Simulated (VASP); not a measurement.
# Nb (Im-3m) in VASP: a series of runs

The runs below take Nb through single point, with PBE, BLYP.

Program: VASP 6.6.1. These are calculated values, not measurements. Logs are shortened: lines on timing, memory, paths and dates and some standing lists are left out, and cuts for length are marked.

## Step 1: The cell of the first run

Symmetry: Im-3m, No. 229, cubic system. Conventional cell: a = 3.328 Å, b = 3.328 Å, c = 3.328 Å, α = 90.00°, β = 90.00°, γ = 90.00°. Within 3.8 Å of Nb (site symmetry m-3m) lie 14 Nb at 2.88 to 3.33 Å.

## Step 2: Single point, PBE

Contents of POSCAR:

```
Nb
1.0
   -1.6639500000      1.6639500000      1.6639500000
    1.6639500000     -1.6639500000      1.6639500000
    1.6639500000      1.6639500000     -1.6639500000
Nb
1
Direct
    0.0000000000      0.0000000000      0.0000000000
```

Contents of INCAR.step1:

```
ALGO     = Normal         # electronic algorithm
EDIFF    = 1E-6           # SCF threshold, eV
ENCUT    = 400            # plane-wave cutoff, eV
GGA      = PE             # functional
GGA_COMPAT= False        
ISIF     = 2              # what is computed and relaxed
ISMEAR   = -1             # smearing method
LASPH    = True           # aspherical terms in the spheres
LCHARG   = True           # write CHGCAR
LMAXMIX  = 4              # l up to which the mixer works
LORBIT   = 11             # projections on sites
LREAL    = False          # projectors in reciprocal space
LWAVE    = False          # write WAVECAR
NBANDS   = 12             # bands
NEDOS    = 2001           # points of the DOS
NELM     = 120            # most SCF steps
PREC     = Accurate       # precision mode
SIGMA    = 0.05           # smearing width, eV
```

Contents of KPOINTS.step1:

```
k-points
0
Gamma
  6 6 6
```

Contents of INCAR.step2:

```
ALGO     = Normal         # electronic algorithm
EDIFF    = 1E-6           # SCF threshold, eV
ENCUT    = 400            # plane-wave cutoff, eV
GGA      = PE             # functional
GGA_COMPAT= False        
ICHARG   = 11             # starting density
ISIF     = 2              # what is computed and relaxed
ISMEAR   = -5             # smearing method
LASPH    = True           # aspherical terms in the spheres
LCHARG   = False          # write CHGCAR
LMAXMIX  = 4              # l up to which the mixer works
LORBIT   = 10             # projections on sites
LREAL    = False          # projectors in reciprocal space
LWAVE    = False          # write WAVECAR
NBANDS   = 12             # bands
NEDOS    = 1001           # points of the DOS
NELM     = 120            # most SCF steps
PREC     = Accurate       # precision mode
SIGMA    = 0.05           # smearing width, eV
```

Contents of KPOINTS.step2:

```
k-points
0
Gamma
  9 9 9
```

Potentials or basis: VASP PAW PBE potentials, release 64 (Nb_sv).

The run is started by

```sh
$ cat potpaw_PBE.64/Nb_sv/POTCAR > POTCAR
$ cp INCAR.step1 INCAR
$ cp KPOINTS.step1 KPOINTS
$ mpirun -np 1 vasp_std > vasp.out
$ cp INCAR.step2 INCAR
$ cp KPOINTS.step2 KPOINTS
$ mpirun -np 1 vasp_std > vasp.out
```

OUTCAR:

```text
EDIFF = 1E-6
   ENCUT = 400
   GGA = PE
   ICHARG = 11
   ISIF = 2
   ISMEAR = -5
   LASPH = True
   LORBIT = 10
   LREAL = False
   NELM = 120
   PREC = Accurate

 ion  position               nearest neighbor table
   1  0.000  0.000  0.000-

  LATTYP: Found a body centered cubic cell.
 ALAT       =     3.3279000000

  Lattice vectors:

 A1 = (  -1.6639500000,   1.6639500000,   1.6639500000)
 A2 = (   1.6639500000,  -1.6639500000,   1.6639500000)
 A3 = (   1.6639500000,   1.6639500000,  -1.6639500000)

Analysis of symmetry for initial positions (statically):
=====================================================================
 Subroutine PRICEL returns:
 Original cell was already a primitive cell.

 Routine SETGRP: Setting up the symmetry group for a
 body centered cubic supercell.

 Subroutine GETGRP returns: Found 48 space group operations
 (whereof 48 operations were pure point group operations)
 out of a pool of 48 trial point group operations.

The static configuration has the point symmetry O_h .

Analysis of symmetry for dynamics (positions and initial velocities):
=====================================================================
 Subroutine PRICEL returns:
 Original cell was already a primitive cell.

 Routine SETGRP: Setting up the symmetry group for a
 body centered cubic supercell.

 Subroutine GETGRP returns: Found 48 space group operations
 (whereof 48 operations were pure point group operations)
 out of a pool of 48 trial point group operations.

The dynamic configuration has the point symmetry O_h .

 Subroutine INISYM returns: Found 48 space group operations
 (whereof 48 operations are pure point group operations),
 and found     1 'primitive' translations

----------------------------------------------------------------------------------------

                                     Primitive cell

  volume of cell :      18.4281

  direct lattice vectors                    reciprocal lattice vectors
    -1.663950000  1.663950000  1.663950000     0.000000000  0.300489798  0.300489798
     1.663950000 -1.663950000  1.663950000     0.300489798  0.000000000  0.300489798
     1.663950000  1.663950000 -1.663950000     0.300489798  0.300489798  0.000000000

  length of vectors
     2.882045941  2.882045941  2.882045941     0.424956748  0.424956748  0.424956748

  position of ions in fractional coordinates (direct lattice)
     0.000000000  0.000000000  0.000000000

  ion indices of the primitive-cell ions
   primitive index   ion index
                 1           1

----------------------------------------------------------------------------------------

 KPOINTS: k-points

Automatic generation of k-mesh.
 Grid dimensions read from file:
 generate k-points for:    9    9    9

 Generating k-lattice:

  Cartesian coordinates                     Fractional coordinates (reciprocal lattice)
     0.000000000  0.033387755  0.033387755     0.111111111  0.000000000  0.000000000
     0.033387755  0.000000000  0.033387755     0.000000000  0.111111111  0.000000000
     0.033387755  0.033387755  0.000000000     0.000000000  0.000000000  0.111111111

  Length of vectors
     0.047217416  0.047217416  0.047217416

  Shift w.r.t. Gamma in fractional coordinates (k-lattice)
     0.000000000  0.000000000  0.000000000

 TETIRR: Found    774 inequivalent tetrahedra from     4374

 Subroutine IBZKPT returns following result:
 ===========================================

 Found     35 irreducible k-points:

 Following reciprocal coordinates:
            Coordinates               Weight
  0.000000  0.000000  0.000000      1.000000
  0.111111  0.000000  0.000000     12.000000
  0.222222  0.000000  0.000000     12.000000
  0.333333  0.000000  0.000000     12.000000
  0.444444  0.000000  0.000000     12.000000
  0.111111  0.111111  0.000000     24.000000
[... 16 lines left out ...]
 -0.333333  0.444444  0.111111     48.000000
 -0.444444 -0.444444  0.111111     24.000000
 [... further k-points ...]
   k-points           NKPTS =     35   k-points in BZ     NKDIM =     35   number of bands    NBANDS=     12
   number of dos      NEDOS =   1001   number of ions     NIONS =      1
   total plane-waves  NPLWV =   8000
   dimension x,y,z NGX =    20 NGY =   20 NGZ =   20
   dimension x,y,z NGXF=    40 NGYF=   40 NGZF=   40
   ions per type =               1
   NGX,Y,Z   is equivalent  to a cutoff of  11.54, 11.54, 11.54 a.u.
   NGXF,Y,Z  is equivalent  to a cutoff of  23.07, 23.07, 23.07 a.u.
 SYSTEM =  unknown system
   PREC   = accura    normal or accurate (medium, high low for compatibility)
   ISTART =      0    job   : 0-new  1-cont  2-samecut
   ICHARG =     11    charge: 1-file 2-atom 10-const
   ISPIN  =      1    spin polarized calculation?
   LNONCOLLINEAR =      F non collinear calculations
   LSORBIT =      F    spin-orbit coupling
   LASPH  =      T    aspherical Exc in radial PAW
   ENCUT  =  400.0 eV  29.40 Ry    5.42 a.u.   4.70  4.70  4.70*2*pi/ulx,y,z
   NELM   =    120;   NELMIN=  2; NELMDL=  0     # of ELM steps
   EDIFF  = 0.1E-05   stopping-criterion for ELM
   LREAL  =      F    real-space projection
   EDIFFG = 0.1E-04   stopping-criterion for IOM
   NSW    =      0    number of steps for IOM
   IBRION =     -1    ionic relax: 0-MD 1-quasi-New 2-CG
   NFREE  =      0    steps in history (QN), initial steepest desc. (CG)
   ISIF   =      2    stress and relaxation
   ISYM   =      2    0-nonsym 1-usesym 2-fastsym
   POTIM  = 0.5000    time-step for ionic-motion
   TEBEG  =    0.0;   TEEND  =   0.0 temperature during run
   PSTRESS=    0.0 pullay stress
   NELECT =      13.0000    total number of electrons
   NUPDOWN=      -1.0000    fix difference up-down
   EMIN   =  10.00;   EMAX   =-10.00  energy-range for DOS
   EFERMI =   0.00;   METHOD = LEGACY
   ISMEAR =    -5;   SIGMA  =   0.05  broadening in eV -4-tet -1-fermi 0-gaus
   EFERMI_NEDOS =   21; number of points for ismear=-14 and -15
   IALGO  =     38    algorithm
   IMIX   =      4    mixing-type and parameters
     AMIX     =   0.40;   BMIX     =  1.00
     AMIX_MAG =   1.60;   BMIX_MAG =  1.00
  volume/ion in A,a.u.               =      18.43       124.36
  Fermi-wavevector in a.u.,A,eV,Ry     =   1.457345  2.753983 28.896790  2.123854
  Thomas-Fermi vector in A             =   2.574157
   LORBIT       =     10    0 simple, 1 ext, 2 COOP (PROOUT), +10 PAW based schemes
   GGA     = PE    functional components
   LHFCALC =     F    Hartree Fock is set to
   AEXX    =    0.0000 exact exchange contribution
   IVDW    =     0    specifies the selected vdW correction
   LEPSILON=     F    determine dielectric tensor
   LRPA    =     F    only Hartree local field effects (RPA)
 non-spin polarized calculation
 Fermi weights with tetrahedron method with Bloechl corrections
  energy-cutoff  :      400.00
  volume of cell :       18.43
 maximum number of plane-waves:       342

 number of electron      13.0000003 magnetization

 Free energy of the ion-electron system (eV)
  ---------------------------------------------------
  ext. energy  EPLUGINS =         0.00000000
  ---------------------------------------------------
  free energy    TOTEN  =       -10.22133509 eV

  energy without entropy =      -10.22133509  energy(sigma->0) =      -10.22133509

 E-fermi :  10.9245     XC(G=0): -12.3677

 val. band max:       10.9108784738   @ k =  -0.2222   0.3333   0.1111
 cond. band min:      11.0040746212   @ k =   0.1111   0.0000   0.0000
 fundamental gap:      0.0931961474
 Fermi energy:        10.9244771024

 k-point     1 :       0.0000    0.0000    0.0000
  band No.  band energies     occupation
      1     -43.4303      2.00000
      2     -18.7861      2.00000
      3     -18.7861      2.00000
      4     -18.7861      2.00000
      5       4.9924      2.00000
      6      11.2947     -0.11313
      7      11.2947     -0.02894
      8      11.2947      0.00000
      9      14.1273      0.00000
     10      14.1273      0.00000
     11      25.0221      0.00000
     12      25.0221      0.00000

 k-point     2 :       0.1111    0.0000    0.0000
  band No.  band energies     occupation
      1     -43.4044      2.00000
      2     -18.9453      2.00000
      3     -18.8349      2.00000
      4     -18.7878      2.00000
      5       5.4743      2.00000
      6      11.0041      0.77670
      7      11.1999     -0.01701
      8      11.7644      0.00000
      9      13.7493      0.00000
     10      14.1331      0.00000
     11      25.3759      0.00000
     12      25.8748      0.00000

 k-point     3 :       0.2222    0.0000    0.0000
  band No.  band energies     occupation
      1     -43.3384      2.00000
      2     -19.3340      2.00000
      3     -18.9558      2.00000
      4     -18.7911      2.00000
      5       6.6289      2.00000
      6      10.3570      2.08195
      7      10.8445      1.72571
      8      13.1021      0.00000
      9      13.5609      0.00000
     10      14.2263      0.00000
     11      25.3915      0.00000
     12      26.8484      0.00000

 k-point     4 :       0.3333    0.0000    0.0000
  band No.  band energies     occupation
      1     -43.2623      2.00000
      2     -19.7549      2.00000
      3     -19.0900      2.00000
      4     -18.7948      2.00000
      5       7.3726      2.00000
      6       9.7309      2.00000
      7      11.2626      0.29542
      8      13.9356      0.00000
      9      14.4828      0.00000
     10      15.0403      0.00000
     11      23.8896      0.00000
     12      24.9633      0.00000

 k-point     5 :       0.4444    0.0000    0.0000
  band No.  band energies     occupation
      1     -43.2119      2.00000
      2     -20.0198      2.00000
      3     -19.1761      2.00000
      4     -18.7974      2.00000
      5       7.3019      2.00000
      6       9.3673      2.00000
      7      12.7085     -0.11293
      8      14.1774      0.00000
      9      14.7674      0.00000
     10      16.8217      0.00000
     11      22.5988      0.00000
     12      22.9534      0.00000
[... 228 lines left out ...]
      1     -43.2493      2.00000
      2     -19.5884      2.00000
      3     -19.1596      2.00000
      4     -18.9794      2.00000
      5       8.0402      2.00000
      6      10.0187      2.00501
      7      10.9109      1.23767
      8      12.3715      0.00000
      9      14.2653      0.00000
     10      15.3802      0.00000
     11      24.7394      0.00000
     12      27.1675      0.00000

 k-point    22 :      -0.4444    0.4444    0.1111
  band No.  band energies     occupation
      1     -43.1935      2.00000
      2     -19.9766      2.00000
      3     -19.2330      2.00000
      4     -18.9042      2.00000
      5       7.6868      2.00000
      6       9.8621      2.00000
      7      11.3049      0.04048
      8      13.3579      0.00000
      9      16.1590      0.00000
     10      16.7168      0.00000
     11      22.7258      0.00000
     12      24.1618      0.00000

 k-point    23 :      -0.3333    0.4444    0.1111
  band No.  band energies     occupation
      1     -43.1903      2.00000
      2     -19.8289      2.00000
      3     -19.3193      2.00000
      4     -18.9879      2.00000
      5       8.3746      2.00000
      6       9.7522      2.00000
      7      10.7008      1.49638
      8      13.0494      0.00000
      9      15.1967      0.00000
     10      17.1302      0.00000
     11      23.2820      0.00000
     12      25.5928      0.00000

 k-point    24 :      -0.4444   -0.4444    0.1111
  band No.  band energies     occupation
      1     -43.1668      2.00000
      2     -19.9235      2.00000
      3     -19.3839      2.00000
      4     -18.9872      2.00000
      5       8.2208      2.00000
      6      10.0995      2.00000
      7      10.4378      1.79430
      8      13.1692      0.00000
      9      15.9284      0.00000
     10      18.7011      0.00000
     11      21.8598      0.00000
     12      24.4828      0.00000

 [... further k-points ...]

------------------------ aborting loop because EDIFF is reached ----------------------------------------

  FORCE on cell =-STRESS in cart. coord.  units (eV):
  Direction    XX          YY          ZZ          XY          YZ          ZX
  --------------------------------------------------------------------------------------
  -------------------------------------------------------------------------------------
  Total       -1.0739335     -1.0739335     -1.0739335     -0.0000000     -0.0000000      0.0000000
  in kB      -93.3699555    -93.3699555    -93.3699555     -0.0000000     -0.0000000      0.0000000
  external PRESSURE =     -93.3699555 kB  Pullay stress =       0.0000000 kB

 VOLUME and BASIS-vectors are now :
 -----------------------------------------------------------------------------
  energy-cutoff  :      400.00
  volume of cell :       18.43
      direct lattice vectors                 reciprocal lattice vectors
    -1.663950000  1.663950000  1.663950000     0.000000000  0.300489798  0.300489798
     1.663950000 -1.663950000  1.663950000     0.300489798  0.000000000  0.300489798
     1.663950000  1.663950000 -1.663950000     0.300489798  0.300489798  0.000000000

 POSITION                                       TOTAL-FORCE (eV/Angst)
 -----------------------------------------------------------------------------------
      0.00000      0.00000      0.00000         0.000000     -0.000000      0.000000
 -----------------------------------------------------------------------------------
    total drift:                                0.000000     -0.000000      0.000000

  FREE ENERGIE OF THE ION-ELECTRON SYSTEM (eV)
  ---------------------------------------------------
  free  energy   TOTEN  =       -10.2213350874 eV

  energy  without entropy=      -10.2213350874  energy(sigma->0) =      -10.22133509

 total charge

# of ion       s       p       d       tot
------------------------------------------
    1        2.215   5.995   2.491  10.700
```

Run time: 10 s. Hardware: 1 thread of Intel Xeon 8259CL, shared host; peak memory 0.12 GiB.

What came out:

```
Valence electrons inside the program's atomic spheres : Nb 10.70
```

Levels at points of the mesh, in eV from the Fermi level:
```tsv
k point	band 4	band 5	band 6	band 7	band 8	band 9
(0.00, 0.00, 0.00)	-29.71	-5.93	0.37	0.37	0.37	3.20
```

Caveat: the k points lie up to 0.45 Å⁻¹ apart.

## Step 3: Single point, BLYP

POSCAR is that of step 2.

Contents of INCAR.step1:

```
AGGAC = 1.0
AGGAX = 1.0
ALDAC = 0.0
ALDAX = 1.0
ALGO = Normal
EDIFF = 1E-6
ENCUT = 400
GGA = B5
GGA_COMPAT = False
ISIF = 2
ISMEAR = -1
LASPH = True
LCHARG = True
LMAXMIX = 4
LORBIT = 11
LREAL = False
LWAVE = False
NBANDS = 12
NEDOS = 2001
NELM = 120
PREC = Accurate
SIGMA = 0.05
```

KPOINTS.step1 is that of step 2.

Contents of INCAR.step2:

```
AGGAC = 1.0
AGGAX = 1.0
ALDAC = 0.0
ALDAX = 1.0
ALGO = Normal
EDIFF = 1E-6
ENCUT = 400
GGA = B5
GGA_COMPAT = False
ICHARG = 11
ISIF = 2
ISMEAR = -5
LASPH = True
LCHARG = False
LMAXMIX = 4
LORBIT = 10
LREAL = False
LWAVE = False
NBANDS = 12
NEDOS = 1001
NELM = 120
PREC = Accurate
SIGMA = 0.05
```

KPOINTS.step2 is that of step 2.

Potentials or basis: VASP PAW PBE potentials, release 64 (Nb_sv).

The run is started by

```sh
$ cat potpaw_PBE.64/Nb_sv/POTCAR > POTCAR
$ cp INCAR.step1 INCAR
$ cp KPOINTS.step1 KPOINTS
$ mpirun -np 1 vasp_std > vasp.out
$ cp INCAR.step2 INCAR
$ cp KPOINTS.step2 KPOINTS
$ mpirun -np 1 vasp_std > vasp.out
```

It took 17 s on 1 thread of Intel Xeon 8259CL, shared host; peak memory 0.12 GiB.

It converged, with:

| Item | Value |
| --- | --- |
| Valence electrons inside the program's atomic spheres | Nb 10.78 |

Levels at points of the mesh, in eV from the Fermi level:
```csv
k point,band 3,band 4,band 5,band 6,band 7,band 8,band 9,band 10
"(0.00, 0.00, 0.00)",-29.73,-29.73,-5.75,0.27,0.27,0.27,3.12,3.12
```

Caveat: the k points lie up to 0.45 Å⁻¹ apart; the PAW data sets were made with another functional, which shifts forces and pressure a little.
